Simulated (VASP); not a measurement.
Here is a VASP 6.6.1 calculation.

Contents of INCAR:

```
ALGO = Normal
EDIFF = 1E-6
ENCUT = 700
GGA = PE
GGA_COMPAT = False
ISIF = 2
ISMEAR = 0
LASPH = True
LCHARG = False
LREAL = Auto
LWAVE = False
NBANDS = 70
NELM = 120
PREC = Accurate
SIGMA = 0.1
```

The input KPOINTS:

```
k-points
0
Gamma
  4 4 4
```

File POSCAR:

```
Sr2CdAgC6N6
1.0
    0.0000000000      5.9290585397      5.9290585397
    5.9290585397      0.0000000000      5.9290585397
    5.9290585397      5.9290585397      0.0000000000
Sr Cd Ag C N
2 1 1 6 6
Direct
    0.2500000000      0.2500000000      0.2500000000
    0.7500000000      0.7500000000      0.7500000000
    0.0000000000      0.0000000000      0.0000000000
    0.5000000000      0.5000000000      0.5000000000
    0.8005796744      0.1994203256      0.1994203256
    0.1994203256      0.8005796744      0.1994203256
    0.1994203256      0.1994203256      0.8005796744
    0.1994203256      0.8005796744      0.8005796744
    0.8005796744      0.1994203256      0.8005796744
    0.8005796744      0.8005796744      0.1994203256
    0.7016685634      0.2983314366      0.2983314366
    0.2983314366      0.7016685634      0.2983314366
    0.2983314366      0.2983314366      0.7016685634
    0.2983314366      0.7016685634      0.7016685634
    0.7016685634      0.2983314366      0.7016685634
    0.7016685634      0.7016685634      0.2983314366
```

Potentials or basis: VASP PAW PBE potentials, release 64 (Sr_sv, Cd_sv_GW, Ag_sv_GW, C, N).

Command:

```bash
$ cat potpaw_PBE.64/Sr_sv/POTCAR potpaw_PBE.64/Cd_sv_GW/POTCAR potpaw_PBE.64/Ag_sv_GW/POTCAR potpaw_PBE.64/C/POTCAR potpaw_PBE.64/N/POTCAR > POTCAR
$ mpirun -np 1 vasp_std > vasp.out
```

Task: What does it give for the band gap on the k mesh?

Result: Zero (an odd number of electrons rules out a gap without spin polarisation).

Task: Estimate the largest force.

Result: 0.378 eV/Å.

Forces on the atoms (eV/Å):
```
Sr   0.000  0.000  0.000
Sr   0.000  0.000  0.000
Cd   0.000  0.000  0.000
Ag   0.000  0.000  0.000
C   -0.372  0.000  0.000
C    0.000 -0.372  0.000
C    0.000  0.000 -0.372
C    0.372  0.000  0.000
C    0.000  0.372  0.000
C    0.000  0.000  0.372
N    0.378  0.000  0.000
N    0.000  0.378  0.000
N    0.000  0.000  0.378
N   -0.378  0.000  0.000
N    0.000 -0.378  0.000
N    0.000  0.000 -0.378
```

Caveat: an odd number of electrons without spin polarisation forces a metal; a magnetic or distorted state may lie lower.

Cost: the PBE single point behind this (16 atoms in its input) took 23 min on one MPI rank of Intel Xeon 6975P-C (Granite Rapids). The host was shared with other jobs, which can slow a run.
